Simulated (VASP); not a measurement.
Crystal: Bi3F.

```
CELL_PARAMETERS angstrom
0.00000 3.88808 3.88808
3.88808 0.00000 3.88808
3.88808 3.88808 0.00000
ATOMIC_POSITIONS crystal
Bi 0.50000 0.50000 0.50000
Bi 0.25000 0.25000 0.25000
Bi 0.75000 0.75000 0.75000
F 0.00000 0.00000 0.00000
```

* Program: VASP 6.6.1
* Task: relaxation of cell and atoms
* Functional: PBE
* Potentials or basis: VASP PAW PBE potentials, release 64 (Bi_d, F)
* Cutoff: 600 eV
* k mesh: 4 × 4 × 4
* Occupations: gaussian, width 0.1 eV
* Spin: no spin polarisation

At the start: pressure -4.7 GPa; volume 29.39 Å³/atom.

Question: Where does the relaxation end?

Answer: Over 3 steps the energy falls by 48.8 meV/atom and the volume is 26.38 Å³/atom (-10.2 %); space group Fm-3m (No. 225, to 0.1 Å) before and after.

The path:
```tsv
step	energy change (eV)	largest force (eV/Å)	pressure (GPa)	volume (Å³)
1	0.0000	0.0000	-4.70	117.55
2	-0.1877	0.0000	1.18	103.47
3	-0.1953	0.0000	0.01	105.54
```

Final structure:
```cif
data_structure
_symmetry_space_group_name_H-M 'P 1'
_symmetry_Int_Tables_number 1
_cell_length_a 5.3045
_cell_length_b 5.3045
_cell_length_c 5.3045
_cell_angle_alpha 60.000
_cell_angle_beta 60.000
_cell_angle_gamma 60.000
_cell_volume 105.54
loop_
_atom_site_label
_atom_site_type_symbol
_atom_site_fract_x
_atom_site_fract_y
_atom_site_fract_z
_atom_site_occupancy
Bi1 Bi 0.50000 0.50000 0.50000 1
Bi2 Bi 0.25000 0.25000 0.25000 1
Bi3 Bi 0.75000 0.75000 0.75000 1
F1 F 0.00000 0.00000 0.00000 1
```

The PBE cell relaxation behind this (4 atoms in its input) took 1.8 min on one MPI rank of Intel Xeon 6975P-C (Granite Rapids). The command was `mpirun -np 1 vasp_std > vasp.out`. The host was shared with other jobs.
